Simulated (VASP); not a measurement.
# InP (Imm2) in VASP: notebook, part 2 of 2

VASP 6.6.1. The steps go on from the part before.

## 3. Single point, PBE

INCAR

```
SYSTEM = InP
ALGO = Normal
EDIFF = 1E-6
ENCUT = 500
GGA = PE
GGA_COMPAT = .False.
ISIF = 2
ISMEAR = 0
LASPH = .True.
LCHARG = .True.
LELF = .True.
LREAL = .False.
LVHAR = .True.
LWAVE = .False.
NBANDS = 16
NELM = 120
PREC = Accurate
SIGMA = 0.01
```

KPOINTS

```
k-points
0
Gamma
  10 10 10
  0 0 0
```

POSCAR

```
InP
1.0
   -0.0150619423      2.9649569193      2.9954493492
    2.9649569193     -0.0150619423      2.9954493492
    2.9498949769      2.9498949769      0.0000000000
In P
1 1
Direct
   -0.0007962959     -0.0007962959      0.0007962959
    0.2507962959      0.2507962959      0.2492037041
```

Potentials or basis: VASP PAW PBE potentials, release 64 (In_d, P).

On the command line:

```
$ cat potpaw_PBE.64/In_d/POTCAR potpaw_PBE.64/P/POTCAR > POTCAR
$ mpirun -np 1 vasp_std > vasp.out
```

OUTCAR:

```text
SYSTEM = InP
   EDIFF = 1E-6
   ENCUT = 500
   GGA = PE
   ISIF = 2
   ISMEAR = 0
   LASPH = .True.
   LREAL = .False.
   NELM = 120
   PREC = Accurate

 ion  position               nearest neighbor table
   1  0.999  0.999  0.001-   2 2.57   2 2.57   2 2.58   2 2.58
   2  0.251  0.251  0.249-   1 2.57   1 2.57   1 2.58   1 2.58

  LATTYP: Found a body centered orthorhombic cell.
 ALAT       =     4.1717814839
 B/A-ratio  =     1.0102118499
 C/A-ratio  =     1.4360528521

  Lattice vectors:

 A1 = (  -2.9649569192,   0.0150619424,   2.9954493492)
 A2 = (   2.9649569193,  -0.0150619423,   2.9954493492)
 A3 = (  -0.0150619424,   2.9649569192,  -2.9954493492)

Analysis of symmetry for initial positions (statically):
=====================================================================
 Subroutine PRICEL returns:
 Original cell was already a primitive cell.

 Routine SETGRP: Setting up the symmetry group for a
 body centered orthorhombic supercell.

 Subroutine GETGRP returns: Found  4 space group operations
 (whereof  4 operations were pure point group operations)
 out of a pool of  8 trial point group operations.

The static configuration has the point symmetry C_2v.

Analysis of symmetry for dynamics (positions and initial velocities):
=====================================================================
 Subroutine PRICEL returns:
 Original cell was already a primitive cell.

 Routine SETGRP: Setting up the symmetry group for a
 body centered orthorhombic supercell.

 Subroutine GETGRP returns: Found  4 space group operations
 (whereof  4 operations were pure point group operations)
 out of a pool of  8 trial point group operations.

The dynamic configuration has the point symmetry C_2v.

 Subroutine INISYM returns: Found  4 space group operations
 (whereof  4 operations are pure point group operations),
 and found     1 'primitive' translations

----------------------------------------------------------------------------------------

[... 111 lines left out ...]
     AMIX     =   0.40;   BMIX     =  1.00
     AMIX_MAG =   1.60;   BMIX_MAG =  1.00
  volume/ion in A,a.u.               =      26.33       177.70
  Fermi-wavevector in a.u.,A,eV,Ry     =   1.144616  2.163011 17.825616  1.310146
  Thomas-Fermi vector in A             =   2.281307
   LORBIT       =      0    0 simple, 1 ext, 2 COOP (PROOUT), +10 PAW based schemes
   GGA     = PE    functional components
   LHFCALC =     F    Hartree Fock is set to
   AEXX    =    0.0000 exact exchange contribution
   IVDW    =     0    specifies the selected vdW correction
   LEPSILON=     F    determine dielectric tensor
   LRPA    =     F    only Hartree local field effects (RPA)
 non-spin polarized calculation
 Gauss-broadening in eV      SIGMA  =   0.01
  energy-cutoff  :      500.00
  volume of cell :       52.66
 maximum number of plane-waves:      1363
   NGX = 15   NGY = 15   NGZ = 15

 number of electron      17.9999997 magnetization

 Free energy of the ion-electron system (eV)
  ---------------------------------------------------
  ext. energy  EPLUGINS =         0.00000000
  ---------------------------------------------------
  free energy    TOTEN  =        -8.40663606 eV

  energy without entropy =       -8.40663606  energy(sigma->0) =       -8.40663606

 E-fermi :   4.8605     XC(G=0):  -9.0844

 val. band max:        4.7517450094   @ k =   0.0000   0.0000   0.0000
 cond. band min:       5.1680110206   @ k =   0.0000   0.0000   0.0000
 fundamental gap:      0.4162660112
 Fermi energy:         4.8605200260

 k-point     1 :       0.0000    0.0000    0.0000
  band No.  band energies     occupation
      1      -9.4003      2.00000
      2      -9.3962      2.00000
      3      -9.3954      2.00000
      4      -9.2675      2.00000
      5      -9.2659      2.00000
      6      -6.5116      2.00000
[... 433 lines left out ...]
      3      -9.3298      2.00000
      4      -9.2935      2.00000
      5      -9.2458      2.00000
      6      -4.9820      2.00000
[... 8 lines left out ...]
     15      15.2780      0.00000
     16      17.1592      0.00000

 [... further k-points ...]

------------------------ aborting loop because EDIFF is reached ----------------------------------------

  FORCE on cell =-STRESS in cart. coord.  units (eV):
  Direction    XX          YY          ZZ          XY          YZ          ZX
  --------------------------------------------------------------------------------------
  -------------------------------------------------------------------------------------
  Total        0.1241547      0.1241547     -0.0182128      0.1412385     -0.0000000     -0.0000000
  in kB        3.7770812      3.7770812     -0.5540768      4.2968113     -0.0000000     -0.0000000
  external PRESSURE =       2.3333619 kB  Pullay stress =       0.0000000 kB

 VOLUME and BASIS-vectors are now :
 -----------------------------------------------------------------------------
  energy-cutoff  :      500.00
  volume of cell :       52.66
      direct lattice vectors                 reciprocal lattice vectors
    -0.015061942  2.964956919  2.995449349    -0.167784173  0.167784173  0.166919865
     2.964956919 -0.015061942  2.995449349     0.167784173 -0.167784173  0.166919865
     2.949894977  2.949894977  0.000000000     0.169497560  0.169497560 -0.166919865

 POSITION                                       TOTAL-FORCE (eV/Angst)
 -----------------------------------------------------------------------------------
      2.94989      2.94989      5.98613        -0.000000     -0.000000     -0.000841
      1.47495      1.47495      1.50250         0.000000      0.000000      0.000841
 -----------------------------------------------------------------------------------
    total drift:                                0.000006      0.000006     -0.000149

  FREE ENERGIE OF THE ION-ELECTRON SYSTEM (eV)
  ---------------------------------------------------
  free  energy   TOTEN  =        -8.4066360635 eV

  energy  without entropy=       -8.4066360635  energy(sigma->0) =       -8.40663606
```

Run time: 2.6 min. Hardware: 1 thread of Intel Xeon (Emerald Rapids), shared host; peak memory 0.28 GiB.

Results:

```yaml
Free_energy: -8.4066 eV
Pressure: 0.2 GPa
Band_gap_on_the_k_mesh: 0.42 eV
```

Stress tensor (GPa, compression positive):
```
 0.38  0.43  0.00
 0.43  0.38  0.00
 0.00  0.00 -0.06
```

Caveat: semilocal functionals underestimate gaps, and a narrow one can read as zero; spin-orbit coupling is left out, which moves the levels of the heavy elements.
